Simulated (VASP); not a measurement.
# Ga2SnO (P4/mmm) in VASP: further runs, part 2 of 2

VASP 6.6.1.

### 3 Single point, PBE

This run uses another cell than the first one, of 17.28 Å³/atom.

INCAR

```
SYSTEM = Ga2SnO
ALGO     = Normal         ! electronic algorithm
EDIFF    = 1E-6           ! SCF threshold, eV
ENCUT    = 600            ! plane-wave cutoff, eV
GGA      = PE             ! functional
GGA_COMPAT= .False.      
ISIF     = 2              ! what is computed and relaxed
ISMEAR   = 0              ! smearing method
LASPH    = .True.         ! aspherical terms in the spheres
LCHARG   = .True.         ! write CHGCAR
LELF     = .True.         ! ELF
LREAL    = .False.        ! projectors in reciprocal space
LVHAR    = .True.       
LWAVE    = .False.        ! write WAVECAR
NBANDS   = 31             ! bands
NELM     = 120            ! most SCF steps
PREC     = Accurate       ! precision mode
SIGMA    = 0.15           ! smearing width, eV
```

KPOINTS

```
k-points
0
Gamma
  4 4 2
  0 0 0
```

POSCAR

```
Ga2SnO
1.0
    3.3084102791      0.0000000000      0.0000000000
    0.0000000000      3.3084102791      0.0000000000
    0.0000000000      0.0000000000      6.3155638599
Ga Sn O
2 1 1
Direct
    0.0000000000      0.0000000000      0.8066193028
    0.0000000000      0.0000000000      0.1933806972
    0.5000000000      0.5000000000      0.5000000000
    0.5000000000      0.5000000000      0.0000000000
```

Potentials or basis: VASP PAW PBE potentials, release 64 (Ga_d, Sn_d, O).

Run with:

```bash
$ cat potpaw_PBE.64/Ga_d/POTCAR potpaw_PBE.64/Sn_d/POTCAR potpaw_PBE.64/O/POTCAR > POTCAR
$ mpirun -np 1 vasp_std > vasp.out
```

OUTCAR:

```text
SYSTEM = Ga2SnO
   EDIFF = 1E-6
   ENCUT = 600
   GGA = PE
   ISIF = 2
   ISMEAR = 0
   LASPH = .True.
   LREAL = .False.
   NELM = 120
   PREC = Accurate

 ion  position               nearest neighbor table
   1  0.000  0.000  0.807-   2 2.44   3 3.04   3 3.04   3 3.04   3 3.04
   2  0.000  0.000  0.193-   1 2.44   3 3.04   3 3.04   3 3.04   3 3.04
   3  0.500  0.500  0.500-   1 3.04   2 3.04   1 3.04   2 3.04   1 3.04   2 3.04   1 3.04   2 3.04

   4  0.500  0.500  0.000-

  LATTYP: Found a simple tetragonal cell.
 ALAT       =     3.3084102791
 C/A-ratio  =     1.9089421587

  Lattice vectors:

 A1 = (   3.3084102791,   0.0000000000,   0.0000000000)
 A2 = (   0.0000000000,   3.3084102791,   0.0000000000)
 A3 = (   0.0000000000,   0.0000000000,   6.3155638599)

Analysis of symmetry for initial positions (statically):
=====================================================================
 Subroutine PRICEL returns:
[... 158 lines left out ...]
  ---------------------------------------------------
  free energy    TOTEN  =       -15.12378582 eV

  energy without entropy =      -15.10147931  energy(sigma->0) =      -15.11263256

 E-fermi :   6.7255     XC(G=0): -11.0796

 val. band max:        6.7096139709   @ k =   0.2500   0.2500   0.0000
 cond. band min:       6.9329883229   @ k =   0.2500   0.0000   0.5000
 fundamental gap:      0.2233743520
 Fermi energy:         6.7255453436

 k-point     1 :       0.0000    0.0000    0.0000
  band No.  band energies     occupation
      1     -15.0760      2.00000
      2     -15.0075      2.00000
      3     -14.9410      2.00000
      4     -14.9410      2.00000
      5     -14.8858      2.00000
      6     -10.8809      2.00000
[... 397 lines left out ...]
     30      11.2764      0.00000
     31      12.3562      0.00000

------------------------ aborting loop because EDIFF is reached ----------------------------------------

  FORCE on cell =-STRESS in cart. coord.  units (eV):
  Direction    XX          YY          ZZ          XY          YZ          ZX
  --------------------------------------------------------------------------------------
  -------------------------------------------------------------------------------------
  Total        0.0341943      0.0341943     -0.0701367      0.0000000      0.0000000      0.0000000
  in kB        0.7925268      0.7925268     -1.6255666      0.0000000      0.0000000      0.0000000
  external PRESSURE =      -0.0135044 kB  Pullay stress =       0.0000000 kB

 VOLUME and BASIS-vectors are now :
 -----------------------------------------------------------------------------
  energy-cutoff  :      600.00
  volume of cell :       69.13
      direct lattice vectors                 reciprocal lattice vectors
     3.308410279  0.000000000  0.000000000     0.302259973  0.000000000  0.000000000
     0.000000000  3.308410279  0.000000000     0.000000000  0.302259973  0.000000000
     0.000000000  0.000000000  6.315563860     0.000000000  0.000000000  0.158338990

 POSITION                                       TOTAL-FORCE (eV/Angst)
 -----------------------------------------------------------------------------------
      0.00000      0.00000      5.09426        -0.000000      0.000000     -0.017137
      0.00000      0.00000      1.22131         0.000000      0.000000      0.017137
      1.65421      1.65421      3.15778         0.000000      0.000000     -0.000000
      1.65421      1.65421      0.00000         0.000000      0.000000     -0.000000
 -----------------------------------------------------------------------------------
    total drift:                                0.000000      0.000000      0.000000

  FREE ENERGIE OF THE ION-ELECTRON SYSTEM (eV)
  ---------------------------------------------------
  free  energy   TOTEN  =       -15.1237858171 eV

  energy  without entropy=      -15.1014793088  energy(sigma->0) =      -15.11263256
```

OSZICAR:

```text
N       E                     dE             d eps       ncg     rms          rms(c)
DAV:   1     0.417772550683E+03    0.41777E+03   -0.24106E+04   810   0.287E+03
DAV:   2     0.492213624259E+02   -0.36855E+03   -0.34997E+03   765   0.612E+02
DAV:   3    -0.141378098877E+02   -0.63359E+02   -0.61579E+02   873   0.186E+02
DAV:   4    -0.171667678131E+02   -0.30290E+01   -0.30197E+01   899   0.433E+01
DAV:   5    -0.172374447136E+02   -0.70677E-01   -0.70661E-01   899   0.674E+00    0.888E+00
DAV:   6    -0.164036574896E+02    0.83379E+00   -0.24022E+01  1064   0.233E+01    0.968E+00
DAV:   7    -0.151510181758E+02    0.12526E+01   -0.54214E+00  1091   0.122E+01    0.172E+00
DAV:   8    -0.151470790479E+02    0.39391E-02   -0.55431E-01   815   0.330E+00    0.926E-01
DAV:   9    -0.151281985263E+02    0.18881E-01   -0.12262E-01  1204   0.176E+00    0.570E-01
DAV:  10    -0.151235616645E+02    0.46369E-02   -0.37570E-02   999   0.114E+00    0.875E-02
DAV:  11    -0.151237992328E+02   -0.23757E-03   -0.27897E-03   878   0.297E-01    0.872E-02
DAV:  12    -0.151237950844E+02    0.41484E-05   -0.55147E-04  1044   0.152E-01    0.205E-02
DAV:  13    -0.151237872640E+02    0.78204E-05   -0.69165E-05   894   0.776E-02    0.551E-03
DAV:  14    -0.151237861127E+02    0.11514E-05   -0.10373E-05   790   0.223E-02    0.518E-03
DAV:  15    -0.151237858171E+02    0.29554E-06   -0.15488E-06   481   0.883E-03
   1 F= -.15123786E+02 E0= -.15112633E+02  d E =-.223065E-01
```

stdout:

```text
POSCAR found type information on POSCAR GaSnO
 POSCAR found :  3 types and       4 ions
 scaLAPACK will be used
 LDA part: xc-table for (Slater+PW92), standard interpolation
 POSCAR, INCAR and KPOINTS ok, starting setup
 FFT: planning ... GRIDC
 FFT: planning ... GRID_SOFT
 FFT: planning ... GRID
 WAVECAR not read
 entering main loop
```

It took 14 s on 1 thread of Intel Xeon 8481C, shared host; peak memory 0.2 GiB.

What came out:

```yaml
Free_energy: -15.1238 eV
Pressure: 0.0 GPa
Largest_force: 0.017 eV/Å
Band_gap_on_the_k_mesh: zero (bands 23 and 24 overlap by 4.92 eV)
```

Forces on the atoms (eV/Å):
```
Ga   0.000  0.000 -0.017
Ga   0.000  0.000  0.017
Sn   0.000  0.000  0.000
O    0.000  0.000  0.000
```

Caveat: the k points lie up to 0.50 Å⁻¹ apart, too coarse for converged energies and pressures of a metal; spin-orbit coupling is left out, which moves the levels of the heavy elements.

### 4 Single point, PBE

This run uses another cell than the first one, of 18.90 Å³/atom.

INCAR

```
  PREC = Accurate
  ENCUT = 600
  EDIFF = 1E-6
  ISMEAR = 0
  SIGMA = 0.15
  LREAL = False
  LASPH = True
  NELM = 120
  ALGO = Normal
  ISIF = 2
  LWAVE = False
  LCHARG = True
  GGA = PE
  LELF = True
  LVHAR = True
  NBANDS = 31
  GGA_COMPAT = False
```

KPOINTS

```
regular mesh
0
Gamma
  4 4 3
```

POSCAR

```
Ga2SnO
1.0
    3.8150039614      0.0000000000      0.0000000000
    0.0000000000      3.8150039614      0.0000000000
    0.0000000000      0.0000000000      5.1934562205
Ga Sn O
2 1 1
Direct
    0.0000000000      0.0000000000      0.0000000000
    0.5000000000      0.5000000000      0.5000000000
    0.5000000000      0.5000000000      0.0000000000
    0.0000000000      0.0000000000      0.5000000000
```

Potentials or basis: VASP PAW PBE potentials, release 64 (Ga_d, Sn_d, O).

Run with:

```bash
$ cat potpaw_PBE.64/Ga_d/POTCAR potpaw_PBE.64/Sn_d/POTCAR potpaw_PBE.64/O/POTCAR > POTCAR
$ mpirun -np 1 vasp_std > vasp.out
```

OUTCAR:

```text
PREC = Accurate
   ENCUT = 600
   EDIFF = 1E-6
   ISMEAR = 0
   LREAL = False
   LASPH = True
   NELM = 120
   ISIF = 2
   GGA = PE

 ion  position               nearest neighbor table
   1  0.000  0.000  0.000-   3 2.70   3 2.70   3 2.70   3 2.70
   2  0.500  0.500  0.500-   3 2.60   3 2.60
   3  0.500  0.500  0.000-   2 2.60   2 2.60   1 2.70   1 2.70   1 2.70   1 2.70
   4  0.000  0.000  0.500-

  LATTYP: Found a simple tetragonal cell.
[... 590 lines left out ...]

  FORCE on cell =-STRESS in cart. coord.  units (eV):
  Direction    XX          YY          ZZ          XY          YZ          ZX
  --------------------------------------------------------------------------------------
  -------------------------------------------------------------------------------------
  Total        0.0314083      0.0314083      0.1706901      0.0000000      0.0000000      0.0000000
  in kB        0.6657464      0.6657464      3.6180318      0.0000000      0.0000000      0.0000000
  external PRESSURE =       1.6498415 kB  Pullay stress =       0.0000000 kB

 VOLUME and BASIS-vectors are now :
 -----------------------------------------------------------------------------
  energy-cutoff  :      600.00
  volume of cell :       75.59
      direct lattice vectors                 reciprocal lattice vectors
     3.815003961  0.000000000  0.000000000     0.262122926  0.000000000  0.000000000
     0.000000000  3.815003961  0.000000000     0.000000000  0.262122926  0.000000000
     0.000000000  0.000000000  5.193456220     0.000000000  0.000000000  0.192550001

 POSITION                                       TOTAL-FORCE (eV/Angst)
 -----------------------------------------------------------------------------------
      0.00000      0.00000      0.00000         0.000000      0.000000      0.000000
      1.90750      1.90750      2.59673         0.000000      0.000000      0.000000
      1.90750      1.90750      0.00000         0.000000      0.000000      0.000000
      0.00000      0.00000      2.59673         0.000000      0.000000      0.000000
 -----------------------------------------------------------------------------------
    total drift:                                0.000000      0.000000      0.000000

  FREE ENERGIE OF THE ION-ELECTRON SYSTEM (eV)
  ---------------------------------------------------
  free  energy   TOTEN  =       -14.9017652620 eV

  energy  without entropy=      -14.8723089000  energy(sigma->0) =      -14.88703708
```

OSZICAR:

```text
N       E                     dE             d eps       ncg     rms          rms(c)
DAV:   1     0.410368975477E+03    0.41037E+03   -0.24689E+04   820   0.278E+03
DAV:   2     0.483976820005E+02   -0.36197E+03   -0.34588E+03   758   0.586E+02
DAV:   3    -0.140112918814E+02   -0.62409E+02   -0.60138E+02   884   0.183E+02
DAV:   4    -0.171812484825E+02   -0.31700E+01   -0.31630E+01   871   0.440E+01
DAV:   5    -0.172482644998E+02   -0.67016E-01   -0.66991E-01   941   0.624E+00    0.923E+00
DAV:   6    -0.161120442477E+02    0.11362E+01   -0.20156E+01  1058   0.215E+01    0.101E+01
DAV:   7    -0.149578027642E+02    0.11542E+01   -0.59812E+00  1032   0.146E+01    0.207E+00
DAV:   8    -0.149152661874E+02    0.42537E-01   -0.67282E-01   788   0.441E+00    0.104E+00
DAV:   9    -0.149094656464E+02    0.58005E-02   -0.15786E-01  1109   0.220E+00    0.774E-01
DAV:  10    -0.149017975155E+02    0.76681E-02   -0.63533E-02   962   0.153E+00    0.200E-01
DAV:  11    -0.149016682175E+02    0.12930E-03   -0.37963E-03   909   0.359E-01    0.416E-02
DAV:  12    -0.149017765732E+02   -0.10836E-03   -0.23146E-04   883   0.976E-02    0.224E-02
DAV:  13    -0.149017646713E+02    0.11902E-04   -0.52250E-05  1119   0.563E-02    0.511E-03
DAV:  14    -0.149017652620E+02   -0.59065E-06   -0.46939E-06   828   0.125E-02
   1 F= -.14901765E+02 E0= -.14887037E+02  d E =-.294564E-01
```

stdout:

```text
POSCAR found type information on POSCAR GaSnO
 POSCAR found :  3 types and       4 ions
 scaLAPACK will be used
 LDA part: xc-table for (Slater+PW92), standard interpolation
 POSCAR, INCAR and KPOINTS ok, starting setup
 FFT: planning ... GRIDC
 FFT: planning ... GRID_SOFT
 FFT: planning ... GRID
 WAVECAR not read
 entering main loop
```

It took 23 s on 1 thread of Intel Xeon 8481C, shared host; peak memory 0.2 GiB.

What came out:

```yaml
Free_energy: -14.9018 eV
Pressure: 0.2 GPa
Band_gap_on_the_k_mesh: zero (bands 23 and 24 overlap by 2.69 eV)
```

Stress tensor (GPa, compression positive):
```
0.07 0.00 0.00
0.00 0.07 0.00
0.00 0.00 0.36
```

Caveat: the k points lie up to 0.41 Å⁻¹ apart, too coarse for converged energies and pressures of a metal; spin-orbit coupling is left out, which moves the levels of the heavy elements.

### 5 Summary

```tsv
cell	k mesh	gap on the mesh (eV)	pressure (GPa)
a = 3.607, b = 3.607, c = 5.470 Å, 4 atoms, atomic positions A	3 × 3 × 3	none	0.0
a = 3.308, b = 3.308, c = 6.316 Å, 4 atoms, atomic positions B	4 × 4 × 2	none	0.0
a = 3.815, b = 3.815, c = 5.193 Å, 4 atoms, atomic positions C	4 × 4 × 3	none	0.2
```

Alike in all rows: task single point; level PBE; potentials or basis VASP PAW PBE potentials, release 64 (Ga_d, Sn_d, O); no spin polarisation; cutoff (eV) 600; smearing gaussian 0.15 eV.

Caveats: all runs use coarse meshes; spin-orbit coupling is left out, which moves the levels of the heavy elements.

Total energies depend on the potentials used, so only differences within one code and one set of settings carry meaning.

The gap in the log of VASP goes by the Fermi energy; the results here count the filled bands.